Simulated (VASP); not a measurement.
# As in VASP: single point with HSE06

Aim: the single point of As with HSE06.

Program: VASP 6.6.1. These are calculated values, not measurements. Logs are shortened: lines on timing, memory, paths and dates and some standing lists are left out, and cuts for length are marked.

### Step 1. The cell of the first run

The cell holds a slab with vacuum, 2 atoms: a = 3.542 Å, b = 3.542 Å, c = 22.060 Å, α = 90.00°, β = 90.00°, γ = 120.00°.

### Step 2. Single point, HSE06

POSCAR

```
As
1.0
    3.5415575448      0.0000000000      0.0000000000
   -1.7707787724      3.0670788027      0.0000000000
    0.0000000000      0.0000000000     22.0600000000
As
2
Direct
    0.0000000000      0.0000000000      0.5959707117
    0.6666666667      0.3333333333      0.6583813718
```

INCAR.step1

```
  PREC = Accurate
  ENCUT = 400
  EDIFF = 1E-5
  ISMEAR = 0
  SIGMA = 0.04
  LREAL = False
  LASPH = True
  NELM = 120
  ALGO = Normal
  ISIF = 2
  LWAVE = True
  LCHARG = False
  LDIPOL = True
  IDIPOL = 3
  DIPOL = 0.5 0.5 0.627
  NBANDS = 12
  GGA = PE
  GGA_COMPAT = False
  NELMDL = -8
```

INCAR.step2

```
  PREC = Accurate
  ENCUT = 400
  EDIFF = 1E-6
  ISMEAR = 0
  SIGMA = 0.04
  LREAL = False
  LASPH = True
  NELM = 120
  ALGO = Normal
  ISIF = 2
  LWAVE = False
  LCHARG = False
  LDIPOL = True
  IDIPOL = 3
  DIPOL = 0.5 0.5 0.627
  GGA = PE
  LHFCALC = True
  HFSCREEN = 0.2079
  PRECFOCK = Normal
  NBANDS = 12
  ISTART = 1
  GGA_COMPAT = False
```

KPOINTS

```
Automatic mesh
0
Gamma
  6 6 1
```

Potentials or basis: VASP PAW PBE potentials, release 64 (As).

On the command line:

```console
cat potpaw_PBE.64/As/POTCAR > POTCAR
cp INCAR.step1 INCAR
mpirun -np 1 vasp_std > vasp.out
cp INCAR.step2 INCAR
mpirun -np 1 vasp_std > vasp.out
```

OUTCAR:

```text
PREC = Accurate
   ENCUT = 400
   EDIFF = 1E-6
   ISMEAR = 0
   LREAL = False
   LASPH = True
   NELM = 120
   ISIF = 2
   GGA = PE
   LHFCALC = True
   HFSCREEN = 0.2079
   PRECFOCK = Normal
   ISTART = 1

 ion  position               nearest neighbor table
   1  0.000  0.000  0.596-   2 2.47   2 2.47   2 2.47
   2  0.667  0.333  0.658-   1 2.47   1 2.47   1 2.47

  LATTYP: Found a hexagonal cell.
 ALAT       =     3.5415575448
 C/A-ratio  =     6.2288978002

  Lattice vectors:

 A1 = (   3.5415575448,   0.0000000000,   0.0000000000)
 A2 = (  -1.7707787724,   3.0670788027,   0.0000000000)
 A3 = (   0.0000000000,   0.0000000000,  22.0600000000)

Analysis of symmetry for initial positions (statically):
=====================================================================
 Subroutine PRICEL returns:
 Original cell was already a primitive cell.

 Routine SETGRP: Setting up the symmetry group for a
 hexagonal supercell.

 Subroutine GETGRP returns: Found 12 space group operations
 (whereof  6 operations were pure point group operations)
 out of a pool of 24 trial point group operations.

The static configuration has the point symmetry C_3v.
 The point group associated with its full space group is D_3d.

Analysis of symmetry for dynamics (positions and initial velocities):
=====================================================================
 Subroutine PRICEL returns:
 Original cell was already a primitive cell.

 Routine SETGRP: Setting up the symmetry group for a
 hexagonal supercell.

 Subroutine GETGRP returns: Found 12 space group operations
 (whereof  6 operations were pure point group operations)
 out of a pool of 24 trial point group operations.

The dynamic configuration has the point symmetry C_3v.
 The point group associated with its full space group is D_3d.

 Subroutine INISYM returns: Found 12 space group operations
 (whereof  6 operations are pure point group operations),
 and found     1 'primitive' translations

----------------------------------------------------------------------------------------

                                     Primitive cell

  volume of cell :     239.6209

  direct lattice vectors                    reciprocal lattice vectors
     3.541557545  0.000000000  0.000000000     0.282361641  0.163021569  0.000000000
    -1.770778772  3.067078803  0.000000000     0.000000000  0.326043139  0.000000000
     0.000000000  0.000000000 22.060000000     0.000000000  0.000000000  0.045330916

  length of vectors
     3.541557545  3.541557545 22.060000000     0.326043139  0.326043139  0.045330916

  position of ions in fractional coordinates (direct lattice)
     0.000000000  0.000000000  0.595970712
     0.666666667  0.333333333  0.658381372

  ion indices of the primitive-cell ions
   primitive index   ion index
                 1           1
                 2           2

----------------------------------------------------------------------------------------

 KPOINTS: Automatic mesh

Automatic generation of k-mesh.
 Grid dimensions read from file:
 generate k-points for:    6    6    1

 Generating k-lattice:

  Cartesian coordinates                     Fractional coordinates (reciprocal lattice)
     0.047060273  0.027170262  0.000000000     0.166666667 -0.000000000  0.000000000
     0.000000000  0.054340523  0.000000000     0.000000000  0.166666667  0.000000000
     0.000000000  0.000000000  0.045330916     0.000000000  0.000000000  1.000000000

  Length of vectors
     0.054340523  0.054340523  0.045330916

  Shift w.r.t. Gamma in fractional coordinates (k-lattice)
     0.000000000  0.000000000  0.000000000

 Subroutine IBZKPT returns following result:
 ===========================================

 Found      7 irreducible k-points:

 Following reciprocal coordinates:
            Coordinates               Weight
  0.000000  0.000000  0.000000      1.000000
  0.166667 -0.000000  0.000000      6.000000
  0.333333  0.000000  0.000000      6.000000
  0.500000  0.000000  0.000000      3.000000
  0.166667  0.166667  0.000000      6.000000
  0.333333  0.166667  0.000000     12.000000
  0.333333  0.333333  0.000000      2.000000
   k-points           NKPTS =      7   k-points in BZ     NKDIM =     36   number of bands    NBANDS=     12
   number of dos      NEDOS =    301   number of ions     NIONS =      2
   total plane-waves  NPLWV =  82944
   dimension x,y,z NGX =    24 NGY =   24 NGZ =  144
   dimension x,y,z NGXF=    48 NGYF=   48 NGZF=  288
   ions per type =               2
   NGX,Y,Z   is equivalent  to a cutoff of  11.27, 11.27, 10.85 a.u.
   NGXF,Y,Z  is equivalent  to a cutoff of  22.53, 22.53, 21.70 a.u.
 SYSTEM =  unknown system
   PREC   = accura    normal or accurate (medium, high low for compatibility)
   ISTART =      1    job   : 0-new  1-cont  2-samecut
   ICHARG =      0    charge: 1-file 2-atom 10-const
   ISPIN  =      1    spin polarized calculation?
   LNONCOLLINEAR =      F non collinear calculations
   LSORBIT =      F    spin-orbit coupling
   LASPH  =      T    aspherical Exc in radial PAW
   ENCUT  =  400.0 eV  29.40 Ry    5.42 a.u.   5.78  5.78 35.97*2*pi/ulx,y,z
   NELM   =    120;   NELMIN=  2; NELMDL=  0     # of ELM steps
   EDIFF  = 0.1E-05   stopping-criterion for ELM
   LREAL  =      F    real-space projection
   EDIFFG = 0.1E-04   stopping-criterion for IOM
   NSW    =      0    number of steps for IOM
   IBRION =     -1    ionic relax: 0-MD 1-quasi-New 2-CG
   NFREE  =      0    steps in history (QN), initial steepest desc. (CG)
   ISIF   =      2    stress and relaxation
   ISYM   =      3    0-nonsym 1-usesym 2-fastsym
   POTIM  = 0.5000    time-step for ionic-motion
   TEBEG  =    0.0;   TEEND  =   0.0 temperature during run
   PSTRESS=    0.0 pullay stress
   NELECT =      10.0000    total number of electrons
   NUPDOWN=      -1.0000    fix difference up-down
   EMIN   =  10.00;   EMAX   =-10.00  energy-range for DOS
   EFERMI =   0.00;   METHOD = LEGACY
   ISMEAR =     0;   SIGMA  =   0.04  broadening in eV -4-tet -1-fermi 0-gaus
   EFERMI_NEDOS =   21; number of points for ismear=-14 and -15
   IALGO  =     38    algorithm
   IMIX   =      1    mixing-type and parameters
     AMIX     =   0.40;   BMIX     =  1.00
     AMIX_MAG =   1.60;   BMIX_MAG =  1.00
  volume/ion in A,a.u.               =     119.81       808.52
  Fermi-wavevector in a.u.,A,eV,Ry     =   0.567850  1.073080  4.387240  0.322453
  Thomas-Fermi vector in A             =   1.606832
   LORBIT       =      0    0 simple, 1 ext, 2 COOP (PROOUT), +10 PAW based schemes
   GGA     = PE    functional components
   LHFCALC =     T    Hartree Fock is set to
   PRECFOCK=normal    Normal, Fast or Accurate (Low or Medium for compatibility)
   ENCUT4O =  -1.0   cutoff for four orbital integrals eV
   NKREDX  =     1    reduce k-point grid by
   NKREDY  =     1    reduce k-point grid by
   NKREDZ  =     1    reduce k-point grid by
   AEXX    =    0.2500 exact exchange contribution
   HFSCREEN=    0.2079 screening length (either q_TF or 0.3 A-1)
   HFSCREENC=   0.2079 screening length for correlation (either q_TF or 0.3 A-1)
   ENCUTFOCK=  -1.0 apply spherical cutoff to Coloumb kernel
   IVDW    =     0    specifies the selected vdW correction
   LEPSILON=     F    determine dielectric tensor
   LRPA    =     F    only Hartree local field effects (RPA)
 non-spin polarized calculation
 Gauss-broadening in eV      SIGMA  =   0.04
  energy-cutoff  :      400.00
  volume of cell :      239.62
 maximum number of plane-waves:      4362
 NGX is ok and might be reduce to    24

 number of electron      10.0000000 magnetization

 dipolmoment           0.000000      0.000000     -0.000007 electrons x Angstroem

 Free energy of the ion-electron system (eV)
  ---------------------------------------------------
  ext. energy  EPLUGINS =         0.00000000
  ---------------------------------------------------
  free energy    TOTEN  =       -11.21727072 eV

  energy without entropy =      -11.21727072  energy(sigma->0) =      -11.21727072

 E-fermi :  -3.7831     XC(G=0):  -1.9810

 val. band max:       -4.0091496210   @ k =   0.0000   0.0000   0.0000
 cond. band min:      -1.7906497453   @ k =   0.3333   0.0000   0.0000
 fundamental gap:      2.2184998757
 Fermi energy:        -3.7830529090

 k-point     1 :       0.0000    0.0000    0.0000
  band No.  band energies     occupation
      1     -19.2831      2.00000
      2     -11.9440      2.00000
      3      -4.7289      2.00000
      4      -4.0091      2.00000
      5      -4.0091      2.00000
      6      -1.0481      0.00000
      7       0.4023      0.00000
      8       0.4023      0.00000
      9       1.4124      0.00000
     10       1.6385      0.00000
     11       2.1993      0.00000
     12       2.6849      0.00000

 k-point     2 :       0.1667   -0.0000    0.0000
  band No.  band energies     occupation
      1     -18.8552      2.00000
      2     -11.8763      2.00000
      3      -6.5298      2.00000
      4      -4.7773      2.00000
      5      -4.5524      2.00000
      6      -0.9685      0.00000
      7       1.0898      0.00000
      8       1.1515      0.00000
      9       1.9463      0.00000
     10       2.1674      0.00000
     11       2.6497      0.00000
     12       3.1381      0.00000

 k-point     3 :       0.3333    0.0000    0.0000
  band No.  band energies     occupation
      1     -17.6357      2.00000
      2     -12.6777      2.00000
      3      -8.2313      2.00000
      4      -5.8042      2.00000
      5      -4.8672      2.00000
      6      -1.7906      0.00000
      7       0.6368      0.00000
      8       1.6036      0.00000
      9       2.9834      0.00000
     10       3.2522      0.00000
     11       3.7935      0.00000
     12       4.3856      0.00000

 k-point     4 :       0.5000    0.0000    0.0000
  band No.  band energies     occupation
      1     -16.3995      2.00000
      2     -14.1680      2.00000
      3      -7.8801      2.00000
      4      -6.1982      2.00000
      5      -5.8095      2.00000
      6      -1.4021      0.00000
      7      -0.1758      0.00000
      8       1.5655      0.00000
      9       2.9589      0.00000
     10       5.0740      0.00000
     11       5.1370      0.00000
     12       5.4980      0.00000

 k-point     5 :       0.1667    0.1667    0.0000
  band No.  band energies     occupation
      1     -18.0236      2.00000
      2     -12.2127      2.00000
      3      -7.7752      2.00000
      4      -6.5918      2.00000
      5      -4.5064      2.00000
      6      -0.4672      0.00000
      7       0.3969      0.00000
      8       1.8274      0.00000
      9       2.7273      0.00000
     10       2.8782      0.00000
     11       3.3938      0.00000
     12       3.9924      0.00000

 k-point     6 :       0.3333    0.1667    0.0000
  band No.  band energies     occupation
      1     -16.5507      2.00000
      2     -13.7511      2.00000
      3      -8.1901      2.00000
      4      -7.1867      2.00000
      5      -5.3798      2.00000
      6      -0.6339      0.00000
      7       0.3602      0.00000
      8       1.3183      0.00000
      9       3.7520      0.00000
     10       4.3256      0.00000
     11       4.8718      0.00000
     12       5.3934      0.00000

 k-point     7 :       0.3333    0.3333    0.0000
  band No.  band energies     occupation
      1     -15.0878      2.00000
      2     -15.0878      2.00000
      3      -9.0910      2.00000
      4      -6.2920      2.00000
      5      -6.2920      2.00000
      6      -1.4302      0.00000
      7       1.5514      0.00000
      8       1.5514      0.00000
      9       4.8538      0.00000
     10       5.9790      0.00000
     11       5.9791      0.00000
     12       6.7328      0.00000

------------------------ aborting loop because EDIFF is reached ----------------------------------------

 vacuum level on the upper side and lower side of the slab       (xc-potential included)         0.000         0.001

  FORCE on cell =-STRESS in cart. coord.  units (eV):
  Direction    XX          YY          ZZ          XY          YZ          ZX
  --------------------------------------------------------------------------------------
  -------------------------------------------------------------------------------------
  Total        0.3008188      0.3008188     -0.1214781      0.0000000      0.0000000      0.0000000
  in kB        2.0113647      2.0113647     -0.8122389      0.0000000      0.0000000      0.0000000
  external PRESSURE =       1.0701635 kB  Pullay stress =       0.0000000 kB

 VOLUME and BASIS-vectors are now :
 -----------------------------------------------------------------------------
  energy-cutoff  :      400.00
  volume of cell :      239.62
      direct lattice vectors                 reciprocal lattice vectors
     3.541557545  0.000000000  0.000000000     0.282361641  0.163021569  0.000000000
    -1.770778772  3.067078803  0.000000000     0.000000000  0.326043139  0.000000000
     0.000000000  0.000000000 22.060000000     0.000000000  0.000000000  0.045330916

 POSITION                                       TOTAL-FORCE (eV/Angst)
 -----------------------------------------------------------------------------------
      0.00000      0.00000     13.14711        -0.000000      0.000000      0.069364
      1.77078      1.02236     14.52389         0.000000     -0.000000     -0.069364
 -----------------------------------------------------------------------------------
    total drift:                                0.000000      0.000000     -0.000078

  FREE ENERGIE OF THE ION-ELECTRON SYSTEM (eV)
  ---------------------------------------------------
  free  energy   TOTEN  =       -11.2172707160 eV

  energy  without entropy=      -11.2172707160  energy(sigma->0) =      -11.21727072

 vacuum level on the upper side and lower side of the slab         1.767         1.767
```

It took 4.3 min on 1 thread of Intel Xeon (Emerald Rapids), shared host; peak memory 0.38 GiB.

What came out:

| Property | Result |
| --- | --- |
| Free energy | -11.2173 eV |
| Largest force | 0.069 eV/Å |
| Band gap on the k mesh | 2.22 eV (least direct gap 2.96 eV) |

Forces on the atoms (eV/Å):
```
As   0.000  0.000  0.069
As   0.000  0.000 -0.069
```

Levels at points of the mesh, in eV from the valence-band top:
```tsv
k point	band 2	band 3	band 4	band 5	band 6	band 7	band 8	band 9
(0.00, 0.00, 0.00)	-7.93	-0.72	0.00	0.00	2.96	4.41	4.41	5.42
(0.50, 0.00, 0.00)	-10.16	-3.87	-2.19	-1.80	2.61	3.83	5.57	6.97
```

Caveat: the PAW data sets were made with another functional, which shifts forces and pressure a little.
